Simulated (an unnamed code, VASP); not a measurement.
# One calculation of In, two programs

```
CELL_PARAMETERS angstrom
3.28804 0.00000 0.00000
-1.64402 2.84752 0.00000
0.00000 0.00000 10.93700
ATOMIC_POSITIONS crystal
In 0.00000 0.00000 0.00000
In 0.33333 0.66667 0.25000
In 0.00000 0.00000 0.50000
In 0.66667 0.33333 0.75000
```

Alike in both runs: functional PBEsol; k mesh 15 × 15 × 4; occupations gaussian, width 0.1 eV; no spin polarisation.

The unnamed code relaxed the structure, and its values are those at the end. VASP's run is a single point on that final structure, the one shown.

```csv
,VASP,unnamed code
version,VASP 6.6.1,unnamed code
potentials or method,"VASP PAW PBE potentials, release 64 (In_d)","scalar-relativistic, plane waves, PAW"
plane-wave cutoff (eV),520,420
valence electrons in the cell,52,52
```

```tsv
	VASP	unnamed code	unnamed code less VASP
gap on the k mesh at the Fermi level (eV)	none	none	-
pressure (GPa)	0.0	0.0	+0.02
```

VASP's potentials were made for PBE, not for PBEsol. A gap of «none» marks a metal or a gap that the smearing closes. The functional is the same, so the differences come from potentials, cutoffs and numerics.
